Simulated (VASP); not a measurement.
The system is NiS4.

```
CELL_PARAMETERS angstrom
-3.74829 3.74829 3.34737
3.74829 -3.74829 3.34737
3.74829 3.74829 -3.34737
ATOMIC_POSITIONS crystal
S 0.35200 0.79500 0.55700
S 0.79500 0.73800 0.44300
S 0.73800 0.79500 0.94300
S 0.79500 0.35200 0.05700
S 0.64800 0.20500 0.44300
S 0.20500 0.64800 0.94300
S 0.26200 0.20500 0.05700
S 0.20500 0.26200 0.55700
Ni 0.12500 0.87500 0.25000
Ni 0.87500 0.12500 0.75000
```

Base run:

| Property | Result |
| --- | --- |
| Program | VASP 6.6.1 |
| Functional | r2SCAN |
| Potentials or basis | VASP PAW PBE potentials, release 64 (S, Ni) |
| Cutoff | 520 eV |
| k mesh | 4 × 4 × 4 |
| Occupations | fermi-dirac, width 0.1 eV |
| Spin | no spin polarisation |

Its results: band gap on the k mesh zero (bands 34 and 35 overlap by 0.60 eV); pressure -10.3 GPa; largest force 0.787 eV/Å.

The run is repeated on the same cell with these changes: functional from r2SCAN to RPBE. What comes out?

Band gap on the k mesh zero (bands 34 and 35 overlap by 0.47 eV); pressure -6.6 GPa; largest force 0.616 eV/Å.

Caveats: the PAW data sets were made with another functional, which shifts forces and pressure a little; the run has no spin polarisation; the stress differs along the axes, from -16 to -7 GPa (at least some runs); the stress differs along the axes, from -12 to -4 GPa (at least some runs).

Wall times with 10 atoms in the input: RPBE single point, 6.7 min; r2SCAN single point, 16 min. They ran on one MPI rank of virtual AMD Turin. Launch command: `mpirun -np 1 vasp_std > vasp.out`. Each time covers all that its run computed. The hosts were shared, so the times are rough.
